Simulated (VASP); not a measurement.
Runs of VASP 6.6.1 on SbPd. The structure is that of space group Fm-3m (No. 225), or close to it. The cells are those of the table. 

```tsv
level	cell	smearing	gap on the mesh (eV)	pressure (GPa)
PBE	a = 3.927 Å, angles 60.0°, 2 atoms	gaussian 0.05 eV	none	-0.2
PBE	a = 3.835 Å, angles 60.0°, 2 atoms	gaussian 0.05 eV	none	(a)
PBE	a = 3.905 Å, angles 60.0°, 2 atoms	gaussian 0.05 eV	none	1.5
revPBE	a = 3.927 Å, angles 60.0°, 2 atoms	fermi-dirac 0.05 eV	none	1.5
```

Alike in all rows: task single point; potentials or basis VASP PAW PBE potentials, release 64 (Pd, Sb); no spin polarisation; k mesh 12 × 12 × 12; cutoff (eV) 500.

Fill in the values left out.

(a) 8.0.

Caveats: spin-orbit coupling is left out, which moves the levels of the heavy elements; an odd number of electrons without spin polarisation forces a metal; a magnetic or distorted state may lie lower; the cell stands under pressure (at least some runs); the PAW data sets were made with another functional, which shifts forces and pressure a little (at least some runs).

A k mesh can miss the band edges, and the runs leave out spin-orbit coupling on Pd, Sb.

A gap of «none» marks levels without a gap at the run's occupations.

Wall-clock times with 2 atoms in the input: PBE single point (3 runs), 14 to 52 s each; revPBE single point, 47 s. They ran on one MPI rank of Intel Xeon (Emerald Rapids) or Intel Xeon 8481C. Launch command: `mpirun -np 1 vasp_std > vasp.out`. The times give a sense of scale, and aren't a controlled comparison. The hosts were shared with other jobs, which can slow a run.
